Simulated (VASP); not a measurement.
# Si16H6CO in VASP: notebook

Runs on Si16H6CO. Level: LDA. Tasks: single point.

All numbers are computed with VASP 6.6.1; they aren't measurements. Logs are shortened: lines on timing, memory, paths and dates and some standing lists are left out, and cuts for length are marked.

### 1 The cell of the first run

The cell holds a slab with vacuum, 24 atoms: a = 7.679 Å, b = 7.679 Å, c = 19.869 Å, α = 90.00°, β = 90.00°, γ = 60.00°.

### 2 Single point, LDA

The input, INCAR:

```
SYSTEM = Si16H6CO
PREC = Accurate
ENCUT = 520
EDIFF = 1E-7
ISMEAR = -1
SIGMA = 0.05
LREAL = Auto
LASPH = .True.
NELM = 80
ALGO = Normal
ISIF = 2
LWAVE = .False.
LCHARG = .False.
GGA = CA
NBANDS = 58
```

The input, KPOINTS:

```
regular mesh
0
Gamma
  2 2 1
  0 0 0
```

The input, POSCAR:

```
Si16H6CO
1.0
    7.6791800000      0.0000000000      0.0000000000
    3.8395900000      6.6503650000      0.0000000000
    0.0000000000      0.0000000000     19.8687650000
H Si C O
6 16 1 1
Direct
    0.1666668792      0.1666675438      0.0503302545
    0.6666681814      0.1666675438      0.0503302545
    0.1666662146      0.6666701752      0.0503302545
    0.6666675168      0.6666701752      0.0503302545
    0.0000476457      0.5007394331      0.3986357481
    0.4912186637      0.5162122680      0.3979562897
    0.1666668792      0.1666675438      0.1258256364
    0.6666681814      0.1666675438      0.1258256364
    0.1666662146      0.6666701752      0.1258256364
    0.6666675168      0.6666701752      0.1258256364
   -0.1666200238      0.3335004921      0.1647057580
    0.3332376388      0.3332147935      0.1646805929
   -0.1677972962      0.8351270945      0.1644239086
    0.3332993863      0.8337437118      0.1643484132
   -0.1657268108      0.3316359328      0.2841595842
    0.3339653027      0.3320719991      0.2843206410
   -0.1673967014      0.8353676828      0.2859060440
    0.3323925054      0.8346459179      0.2851158590
   -0.0012567169      0.0001954780      0.3200601547
    0.5009539391     -0.0000300735      0.3197883713
    0.0000244449      0.4998221902      0.3211221231
    0.5001143483      0.4999575211      0.3211221231
    0.7591533936      0.1602318068      0.3882928808
    0.7523751272      0.1702462948      0.4453321583
```

Potentials or basis: VASP PAW LDA potentials, release 64 (H, Si, C, O).

Started as:

```sh
> cat potpaw_LDA.64/H/POTCAR potpaw_LDA.64/Si/POTCAR potpaw_LDA.64/C/POTCAR potpaw_LDA.64/O/POTCAR > POTCAR
> mpirun -np 1 vasp_std > vasp.out
```

OUTCAR:

```text
SYSTEM = Si16H6CO
   PREC = Accurate
   ENCUT = 520
   EDIFF = 1E-7
   ISMEAR = -1
   LREAL = Auto
   LASPH = .True.
   NELM = 80
   ISIF = 2
   GGA = CA

 ion  position               nearest neighbor table
   1  0.167  0.167  0.050-   7 1.50
   2  0.667  0.167  0.050-   8 1.50
   3  0.167  0.667  0.050-   9 1.50
   4  0.667  0.667  0.050-  10 1.50
   5  0.000  0.501  0.399-  21 1.54
   6  0.491  0.516  0.398-  22 1.53
   7  0.167  0.167  0.126-   1 1.50  14 2.34  12 2.35  11 2.35
   8  0.667  0.167  0.126-   2 1.50  13 2.33  12 2.35  11 2.35
   9  0.167  0.667  0.126-   3 1.50  14 2.35  12 2.35  13 2.35
  10  0.667  0.667  0.126-   4 1.50  14 2.35  11 2.35  13 2.35
  11  0.833  0.334  0.165-  10 2.35   7 2.35   8 2.35  15 2.37
  12  0.333  0.333  0.165-   7 2.35   8 2.35   9 2.35  16 2.38
  13  0.832  0.835  0.164-   8 2.33  10 2.35   9 2.35  17 2.41
  14  0.333  0.834  0.164-   7 2.34  10 2.35   9 2.35  18 2.40
  15  0.834  0.332  0.284-  19 2.32  21 2.34  22 2.34  11 2.37
  16  0.334  0.332  0.284-  20 2.32  21 2.34  22 2.34  12 2.38
  17  0.833  0.835  0.286-  19 2.30  20 2.31  21 2.34  13 2.41
  18  0.332  0.835  0.285-  20 2.32  19 2.32  22 2.34  14 2.40
  19  0.999  0.000  0.320-  23 2.11  17 2.30  15 2.32  18 2.32
  20  0.501  1.000  0.320-  17 2.31  16 2.32  18 2.32
  21  0.000  0.500  0.321-   5 1.54  16 2.34  17 2.34  15 2.34
  22  0.500  0.500  0.321-   6 1.53  18 2.34  16 2.34  15 2.34
  23  0.759  0.160  0.388-  24 1.14  19 2.11
  24  0.752  0.170  0.445-  23 1.14

  LATTYP: Found a hexagonal cell.
 ALAT       =     7.6791800344
 C/A-ratio  =     2.5873550185

  Lattice vectors:

 A1 = (  -3.8395900000,  -6.6503650000,   0.0000000000)
 A2 = (   7.6791800000,   0.0000000000,   0.0000000000)
 A3 = (   0.0000000000,   0.0000000000,  19.8687650000)

Analysis of symmetry for initial positions (statically):
=====================================================================
 Subroutine PRICEL returns:
 Original cell was already a primitive cell.

 Routine SETGRP: Setting up the symmetry group for a
 hexagonal supercell.

 Subroutine GETGRP returns: Found  1 space group operations
 (whereof  1 operations were pure point group operations)
 out of a pool of 24 trial point group operations.

The static configuration has the point symmetry C_1 .

Analysis of symmetry for dynamics (positions and initial velocities):
[... 134 lines left out ...]
   EDIFF  = 0.1E-06   stopping-criterion for ELM
   LREAL  =      T    real-space projection
   EDIFFG = 0.1E-05   stopping-criterion for IOM
   NSW    =      0    number of steps for IOM
   IBRION =     -1    ionic relax: 0-MD 1-quasi-New 2-CG
   NFREE  =      0    steps in history (QN), initial steepest desc. (CG)
   ISIF   =      2    stress and relaxation
   ISYM   =      2    0-nonsym 1-usesym 2-fastsym
   POTIM  = 0.5000    time-step for ionic-motion
   TEBEG  =    0.0;   TEEND  =   0.0 temperature during run
   PSTRESS=    0.0 pullay stress
   NELECT =      80.0000    total number of electrons
   NUPDOWN=      -1.0000    fix difference up-down
   EMIN   =  10.00;   EMAX   =-10.00  energy-range for DOS
   EFERMI =   0.00;   METHOD = LEGACY
   ISMEAR =    -1;   SIGMA  =   0.05  broadening in eV -4-tet -1-fermi 0-gaus
   EFERMI_NEDOS =   21; number of points for ismear=-14 and -15
   IALGO  =     38    algorithm
   IMIX   =      4    mixing-type and parameters
     AMIX     =   0.40;   BMIX     =  1.00
     AMIX_MAG =   1.60;   BMIX_MAG =  1.00
  volume/ion in A,a.u.               =      42.28       285.31
  Fermi-wavevector in a.u.,A,eV,Ry     =   0.701985  1.326559  6.704717  0.492783
  Thomas-Fermi vector in A             =   1.786561
   LORBIT       =      0    0 simple, 1 ext, 2 COOP (PROOUT), +10 PAW based schemes
   GGA     = CA    functional components
   LHFCALC =     F    Hartree Fock is set to
   AEXX    =    0.0000 exact exchange contribution
   IVDW    =     0    specifies the selected vdW correction
   LEPSILON=     F    determine dielectric tensor
   LRPA    =     F    only Hartree local field effects (RPA)
 non-spin polarized calculation
  energy-cutoff  :      520.00
  volume of cell :     1014.68
 maximum number of plane-waves:     27427
 NGX is ok and might be reduce to    60

 number of electron      80.0000008 magnetization

 Free energy of the ion-electron system (eV)
  ---------------------------------------------------
  ext. energy  EPLUGINS =         0.00000000
  ---------------------------------------------------
  free energy    TOTEN  =      -127.18467177 eV

  energy without entropy =     -127.13493590  energy(sigma->0) =     -127.15980384

 E-fermi :  -1.2967     XC(G=0):  -4.1744

 val. band max:       -1.3623817380   @ k =   0.5000   0.5000   0.0000
 cond. band min:      -1.2265253482   @ k =   0.0000   0.0000   0.0000
 fundamental gap:      0.1358563898
 Fermi energy:        -1.2967050834

 k-point     1 :       0.0000    0.0000    0.0000
  band No.  band energies     occupation
      1     -25.2140      2.00000
      2     -12.9228      2.00000
      3     -11.9510      2.00000
      4     -10.9197      2.00000
      5     -10.6270      2.00000
      6     -10.5782      2.00000
[... 209 lines left out ...]
     51       2.3103      0.00000
     52       2.3519      0.00000
 [bands above 52 left out]

------------------------ aborting loop because EDIFF is reached ----------------------------------------

  FORCE on cell =-STRESS in cart. coord.  units (eV):
  Direction    XX          YY          ZZ          XY          YZ          ZX
  --------------------------------------------------------------------------------------
  -------------------------------------------------------------------------------------
  Total       -1.7441935     -0.0964271     -0.7256807     -0.2073071     -1.9425678     -0.2292760
  in kB       -2.7540641     -0.1522575     -1.1458426     -0.3273359     -3.0672951     -0.3620246
  external PRESSURE =      -1.3507214 kB  Pullay stress =       0.0000000 kB

 VOLUME and BASIS-vectors are now :
 -----------------------------------------------------------------------------
  energy-cutoff  :      520.00
  volume of cell :     1014.68
      direct lattice vectors                 reciprocal lattice vectors
     7.679180000  0.000000000  0.000000000     0.130222237 -0.075183843  0.000000000
     3.839590000  6.650365000  0.000000000     0.000000000  0.150367687  0.000000000
     0.000000000  0.000000000 19.868765000     0.000000000  0.000000000  0.050330255

 POSITION                                       TOTAL-FORCE (eV/Angst)
 -----------------------------------------------------------------------------------
      1.91980      1.10840      1.00000         0.000006     -0.005039     -0.073083
      5.75940      1.10840      1.00000         0.001420     -0.009309     -0.058606
      3.83960      4.43360      1.00000         0.013261      0.031619     -0.092299
      7.67920      4.43360      1.00000        -0.004357      0.051503     -0.090817
      1.92300      3.33010      7.92040        -0.009985     -0.025925     -0.495736
      5.75420      3.43300      7.90690        -0.060282      0.077215     -0.461281
[... 16 lines left out ...]
      6.44490      1.06560      7.71490        -0.004333     -1.518682     -2.364833
      6.43130      1.13220      8.84820         0.024411      0.527955      3.287194
 -----------------------------------------------------------------------------------
    total drift:                               -0.003066     -0.004420     -0.013811

  FREE ENERGIE OF THE ION-ELECTRON SYSTEM (eV)
  ---------------------------------------------------
  free  energy   TOTEN  =      -127.1846717715 eV

  energy  without entropy=     -127.1349359042  energy(sigma->0) =     -127.15980384
```

Run time: 6.9 min. Hardware: 1 thread of Intel Xeon 6975P-C (Granite Rapids), shared host; peak memory 0.79 GiB.

What came out:

```yaml
Free_energy: -127.1847 eV
Largest_force: 3.329 eV/Å
Band_gap_on_the_k_mesh: 0.14 eV (least direct gap 0.16 eV)
```

Forces on the atoms (eV/Å):
```
H    0.000 -0.005 -0.073
H    0.001 -0.009 -0.059
H    0.013  0.032 -0.092
H   -0.004  0.052 -0.091
H   -0.010 -0.026 -0.496
H   -0.060  0.077 -0.461
Si  -0.015  0.037  0.361
Si  -0.006  0.118  0.401
Si  -0.011  0.005  0.366
Si   0.017 -0.051  0.377
Si   0.012  0.155  0.099
Si  -0.023  0.046  0.086
Si   0.021 -0.107  0.233
Si  -0.035  0.073  0.081
Si   0.198  0.235 -0.998
Si  -0.030  0.022 -0.396
Si  -0.223 -0.123 -0.769
Si   0.421 -0.183 -0.218
Si  -0.620  0.568 -0.023
Si   0.333  0.200 -0.311
Si   0.092 -0.016  0.514
Si  -0.091 -0.109  0.546
C   -0.004 -1.519 -2.365
O    0.024  0.528  3.287
```

Levels at points of the mesh, in eV from the valence-band top:
```csv
k point,band 36,band 37,band 38,band 39,band 40,band 41,band 42,band 43,band 44,band 45
"(0.00, 0.00, 0.00)",-0.86,-0.85,-0.37,-0.22,-0.19,0.14,0.94,1.11,1.30,1.73
"(0.50, 0.00, 0.00)",-1.78,-1.36,-1.04,-0.98,-0.05,0.29,1.42,1.87,2.09,2.35
"(0.50, 0.50, 0.00)",-1.78,-1.55,-1.00,-0.98,0.00,0.16,1.58,1.80,2.10,2.39
"(0.00, 0.50, 0.00)",-1.76,-1.44,-0.99,-0.92,-0.10,0.35,1.65,1.67,1.97,2.19
```

Caveat: the k points lie up to 0.47 Å⁻¹ apart; there is no dipole correction, which matters where the two faces differ.

### 3 Single point, LDA

The input, INCAR:

```
PREC = Accurate
ENCUT = 520
EDIFF = 1E-7
ISMEAR = -1
SIGMA = 0.05
LREAL = Auto
LASPH = T
NELM = 80
ALGO = Normal
ISIF = 2
LWAVE = F
LCHARG = T
LELF = T
LVHAR = T
NBANDS = 58
```

The input, KPOINTS:

```
regular mesh
0
Gamma
  2 2 1
```

The input, POSCAR:

```
Si16H6CO
1.0
    7.6791800000      0.0000000000      0.0000000000
    3.8395900000      6.6503650000      0.0000000000
    0.0000000000      0.0000000000     19.8687650000
H Si C O
6 16 1 1
Direct
    0.1666668792      0.1666675438      0.0503302545
    0.6666681814      0.1666675438      0.0503302545
    0.1666662146      0.6666701752      0.0503302545
    0.6666675168      0.6666701752      0.0503302545
   -0.0128473904      0.4886348343      0.3950220358
    0.5269662719      0.4861537675      0.3951579275
    0.1666668792      0.1666675438      0.1258256364
    0.6666681814      0.1666675438      0.1258256364
    0.1666662146      0.6666701752      0.1258256364
    0.6666675168      0.6666701752      0.1258256364
   -0.1683699658      0.3333801979      0.1615903153
    0.3327322877      0.3345380291      0.1644289416
   -0.1666338553      0.8338940795      0.1649473432
    0.3297417262      0.8353376093      0.1643987435
   -0.1778010238      0.3996171639      0.2582093049
    0.3346267759      0.3311397194      0.2815877081
   -0.1696387786      0.8292777915      0.2813712880
    0.3680912608      0.8242705476      0.2826446435
    0.0855265492     -0.1139636697      0.2820658456
    0.5027312841      0.0045411041      0.3153341438
    0.0027796137      0.5012657200      0.3186811057
    0.4945517668      0.5029047278      0.3183036288
    0.8471129177      0.2092065623      0.3348421505
    0.9776719584      0.2153566007      0.3774970412
```

Potentials or basis: VASP PAW LDA potentials, release 64 (H, Si, C, O).

Started as:

```sh
> cat potpaw_LDA.64/H/POTCAR potpaw_LDA.64/Si/POTCAR potpaw_LDA.64/C/POTCAR potpaw_LDA.64/O/POTCAR > POTCAR
> mpirun -np 1 vasp_std > vasp.out
```

Run time: 7.8 min. Hardware: 1 thread of Intel Xeon 6975P-C (Granite Rapids), shared host; peak memory 0.82 GiB.

It converged, with:

```
Free energy            : -122.3303 eV
Largest force          : 6.756 eV/Å
Band gap on the k mesh : zero (bands 40 and 41 overlap by 0.17 eV)
```

Forces in eV/Å, atoms in the order of the input:
```
H   -0.019 -0.047 -0.056
H    0.046  0.013 -0.039
H    0.010 -0.002 -0.143
H   -0.017  0.105 -0.159
H    0.064  0.312 -0.571
H   -0.042  0.225 -0.660
Si   0.293  0.073  0.373
Si  -0.433 -0.102  0.337
Si  -0.150  0.009  0.065
Si  -0.110  0.373 -0.100
Si  -0.405 -1.201 -5.701
Si   0.019  0.100 -0.192
Si   0.167 -0.178 -0.431
Si  -0.051 -0.329 -0.142
Si  -1.213 -0.019  6.646
Si  -0.056  0.288 -0.416
Si  -0.454 -0.193 -0.050
Si   4.141 -0.632 -0.480
Si  -4.366  2.931  0.013
Si   0.908  0.453  1.067
Si   0.423  0.288  0.597
Si   0.961 -1.152  0.393
C    4.953 -0.509  1.989
O   -4.671 -0.810 -2.340
```

Levels at points of the mesh, in eV from the Fermi level:
```csv
k point,band 36,band 37,band 38,band 39,band 40,band 41,band 42,band 43,band 44,band 45
"(0.00, 0.00, 0.00)",-1.29,-0.93,-0.64,-0.43,-0.36,-0.19,0.17,0.58,0.88,1.13
"(0.50, 0.00, 0.00)",-1.97,-1.53,-1.09,-0.05,-0.04,0.55,0.68,1.35,1.54,1.83
"(0.50, 0.50, 0.00)",-1.90,-1.31,-1.20,-0.27,-0.02,0.32,0.75,1.13,1.63,1.92
"(0.00, 0.50, 0.00)",-1.97,-1.46,-1.01,-0.34,-0.17,0.35,1.11,1.26,1.41,1.63
```

Caveat: the k points lie up to 0.47 Å⁻¹ apart; there is no dipole correction, which matters where the two faces differ.

### 4 Single point, LDA

The input, INCAR:

```
PREC = Accurate ; ENCUT = 520
EDIFF = 1E-6 ; ISMEAR = -1
SIGMA = 0.05 ; LREAL = Auto
LASPH = T ; NELM = 100
ALGO = Normal ; ISIF = 2
LWAVE = F ; LCHARG = F
NBANDS = 58
```

KPOINTS is that of step 3.

The input, POSCAR:

```
Si16H6CO
1.0
    7.6791800000      0.0000000000      0.0000000000
    3.8395900000      6.6503650000      0.0000000000
    0.0000000000      0.0000000000     19.8687650000
H Si C O
6 16 1 1
Direct
    0.1666668792      0.1666675438      0.0503302545
    0.6666681814      0.1666675438      0.0503302545
    0.1666662146      0.6666701752      0.0503302545
    0.6666675168      0.6666701752      0.0503302545
   -0.0650239576      0.6051246811      0.3811409516
    0.5524270515      0.4893265257      0.3847043337
    0.1666668792      0.1666675438      0.1258256364
    0.6666681814      0.1666675438      0.1258256364
    0.1666662146      0.6666701752      0.1258256364
    0.6666675168      0.6666701752      0.1258256364
   -0.1621204528      0.3161931714      0.1295500752
    0.3307597720      0.3390039494      0.1618721647
   -0.1618898710      0.8287815782      0.1602313984
    0.3317624075      0.8319994466      0.1629089679
   -0.2340947526      0.5814568073      0.2327321301
    0.3336959606      0.3385227728      0.2754272850
   -0.1913793759      0.8265561364      0.2742143259
    0.4884140592      0.7837765296      0.2685773373
    0.1327744811     -0.2433851375      0.2329636492
    0.5173019539      0.0294419930      0.3241117402
    0.0142217421      0.5104682224      0.3167987542
    0.5115207575      0.4892814154      0.3129082255
    1.0346723035      0.1474806270      0.3844275173
    1.0770194098      0.2115522983      0.3380481877
```

Started as:

```sh
> cat potpaw_LDA.64/H/POTCAR potpaw_LDA.64/Si/POTCAR potpaw_LDA.64/C/POTCAR potpaw_LDA.64/O/POTCAR > POTCAR
> mpirun -np 1 vasp_std > vasp.out
```

Run time: 6.6 min. Hardware: 1 thread of Intel Xeon 6975P-C (Granite Rapids), shared host; peak memory 0.79 GiB.

Results (log left out):

| Item | Value |
| --- | --- |
| Free energy | -118.6408 eV |
| Largest force | 6.964 eV/Å |
| Band gap on the k mesh | 0.05 eV (least direct gap 0.45 eV) |

Forces in eV/Å, atoms in the order of the input:
```
H    0.347 -0.225 -0.226
H   -0.314 -0.113 -0.257
H   -0.019  0.207 -0.346
H    0.020  0.549 -0.464
H   -0.080 -0.153  1.224
H    0.027 -0.082  0.814
Si   1.119 -0.656 -0.129
Si  -1.788 -1.082  0.031
Si   0.189 -1.493 -2.486
Si  -0.652 -0.042 -3.395
Si   0.826  2.088  1.484
Si  -0.097 -0.317 -0.659
Si  -0.499  1.092 -0.766
Si   0.977  1.059 -0.801
Si   1.917 -6.662  0.666
Si   0.885  0.263  0.244
Si   2.114  2.480  0.432
Si  -3.807  2.988  1.929
Si  -0.022  0.356  3.587
Si  -0.428  0.086  1.274
Si  -0.132  0.385 -1.642
Si   0.328  0.515 -1.162
C    0.339  0.175 -0.772
O   -1.250 -1.417  1.419
```

Levels at points of the mesh, in eV from the valence-band top:
```csv
k point,band 36,band 37,band 38,band 39,band 40,band 41,band 42,band 43,band 44,band 45
"(0.00, 0.00, 0.00)",-1.27,-0.95,-0.85,-0.70,-0.40,0.05,0.37,0.51,0.76,0.91
"(0.50, 0.00, 0.00)",-1.42,-0.85,-0.57,-0.31,0.00,0.55,0.83,0.95,1.06,1.29
"(0.50, 0.50, 0.00)",-1.64,-1.01,-0.54,-0.44,-0.26,0.59,0.86,1.01,1.27,1.55
"(0.00, 0.50, 0.00)",-2.02,-0.88,-0.73,-0.36,-0.06,0.52,0.90,0.98,1.08,1.10
```

Caveat: the k points lie up to 0.47 Å⁻¹ apart; there is no dipole correction, which matters where the two faces differ.

### 5 Summary

| cell | gap on the mesh (eV) | largest force (eV/Å) |
| --- | --- | --- |
| as given, atomic positions A | 0.14 | 3.33 |
| as given, atomic positions B | none | 6.76 |
| as given, atomic positions C | 0.05 | 6.96 |

Alike in all rows: task single point; level LDA; potentials or basis VASP PAW LDA potentials, release 64 (H, Si, C, O); no spin polarisation; k mesh 2 × 2 × 1; cutoff (eV) 520; smearing fermi-dirac 0.05 eV.

Caveats: all runs use coarse meshes; there is no dipole correction, which matters where the two faces differ.

Absolute energies hang on the potentials; compare differences alone.

The gap in the log of VASP goes by the Fermi energy; the results here count the filled bands.